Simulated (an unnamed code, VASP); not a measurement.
**One calculation of Li, two programs**

```xyz
1
Lattice="2.7730 0.0000 0.0000 0.0000 2.7730 0.0000 0.0000 0.0000 2.7730" Properties=species:S:1:pos:R:3 pbc="T T T"
Li    0.0000    0.0000    0.0000
```

Alike in both runs: task relaxation of cell and atoms; functional r2SCAN; k mesh 20 × 20 × 20; occupations gaussian, width 0.1 eV; no spin polarisation.

```csv
,VASP,unnamed code
version,VASP 6.6.1,unnamed code
potentials or method,"VASP PAW PBE potentials, release 64 (Li_sv)","scalar-relativistic, plane waves, PAW"
plane-wave cutoff (eV),600,500
valence electrons in the cell,3,3
```

The unnamed code gave:

| Quantity | Value |
| --- | --- |
| gap on the k mesh at the Fermi level, each at its own relaxed structure (eV) | none |
| relaxed volume (Å³/atom) | 21.12 |
| relaxed length of the cell vector where the two differ most in proportion (Å) | 2.764 |

**Question.** Which values does VASP return?

**Answer.** gap on the k mesh at the Fermi level, each at its own relaxed structure (eV): none; relaxed volume (Å³/atom): 20.28; relaxed length of the cell vector where the two differ most in proportion (Å): 2.727.

VASP's potentials were made for PBE, not for r2SCAN. A gap of «none» marks a metal or a gap that the smearing closes.

Noted on VASP's run: the cutoff is under 1.25 times that of the potentials, so the pressure is a little rough.
